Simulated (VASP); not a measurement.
A run of VASP 6.6.1 is set up as follows.

The input INCAR:

```
SYSTEM = ZnF2
PREC = Accurate
ENCUT = 600
EDIFF = 1E-6
ISMEAR = 0
SIGMA = 0.01
LREAL = .FALSE.
LASPH = .TRUE.
NELM = 120
ALGO = Normal
ISIF = 2
LWAVE = .FALSE.
LCHARG = .TRUE.
GGA = PS
LELF = .TRUE.
LVHAR = .TRUE.
NBANDS = 20
GGA_COMPAT = .FALSE.
```

KPOINTS

```
Automatic mesh
0
G
  8 8 8
  0 0 0
```

Contents of POSCAR:

```
ZnF2
1.0
    0.0000000000      2.4926535285      2.4926535285
    2.4926535285      0.0000000000      2.4926535285
    2.4926535285      2.4926535285      0.0000000000
Zn F
1 2
Direct
    0.0000000000      0.0000000000      0.0000000000
    0.2500000000      0.2500000000      0.2500000000
    0.7500000000      0.7500000000      0.7500000000
```

Potentials or basis: VASP PAW PBE potentials, release 64 (Zn, F).

The run is started by

```console
$ cat potpaw_PBE.64/Zn/POTCAR potpaw_PBE.64/F/POTCAR > POTCAR
$ mpirun -np 1 vasp_std > vasp.out
```

**Question.** What does it give for the pressure?

**Answer.** 0.7 GPa.

**Question.** Estimate the band gap on the k mesh.

**Answer.** 3.36 eV, indirect (least direct gap 4.03 eV).

Caveat: the PAW data sets were made with another functional, which shifts forces and pressure a little. A k mesh can miss the band edges.

The PBEsol single point behind this (3 atoms in its input) took 9.2 s on one MPI rank of Intel Xeon 6975P-C (Granite Rapids). The host was shared, so the time is rough.
